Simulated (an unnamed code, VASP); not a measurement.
## Two plane-wave programs on PbSO

```xyz
3
Lattice="3.6009 0.0000 0.0000 -1.8004 3.1184 0.0000 0.0000 0.0000 29.3659" Properties=species:S:1:pos:R:3 pbc="T T T"
Pb    0.0000    0.0000    9.2121
O     0.0000    2.0790   10.1590
S     1.8004    1.0395    7.6289
```

Alike in both runs: task single point; functional r2SCAN; k mesh 12 × 12 × 1; no spin polarisation.

|  | VASP | unnamed code |
| --- | --- | --- |
| version | VASP 6.6.1 | unnamed code |
| potentials or method | VASP PAW PBE potentials, release 64 (Pb_d, O, S) | plane waves, PAW |
| plane-wave cutoff (eV) | 520 | 500 |
| occupations | gaussian, width 0.01 eV | fixed |
| valence electrons in the cell | 26 | 26 |

VASP gave:

| Property | Result |
| --- | --- |
| gap on the k mesh at the Fermi level (eV) | 0.42 |
| rms of the force components (eV/Å) | 0.030 |

**Question.** Estimate the unnamed code's values.

**Answer.** gap on the k mesh at the Fermi level (eV): 0.44; rms of the force components (eV/Å): 0.000.

VASP's potentials were made for PBE, not for r2SCAN. Atom by atom the forces differ by 0.030 eV/Å (rms over components). The unnamed code's warnings: xc potential rough in thin density.

Spin-orbit coupling is off throughout.

Cost of the runs:

|  | VASP | unnamed code |
| --- | --- | --- |
| wall time | not given | 11 s |
| run on | 1 core | 4 threads |
| processor | AMD EPYC 7R43 (Zen 3) | Arm Neoverse V2 |
| launch command | `mpirun -np 1 vasp_std > vasp.out` | `dft run input.yaml --threads 4 --pin off --max-ram 5529MiB --backend cpu --events-out ev --progress --plain --runs-dir out` |

Each time is that of a single run on a host shared with other jobs, which can slow it. A run may also have computed things that aren't shown. The unnamed code was a development build. These times show the scale of the cost.
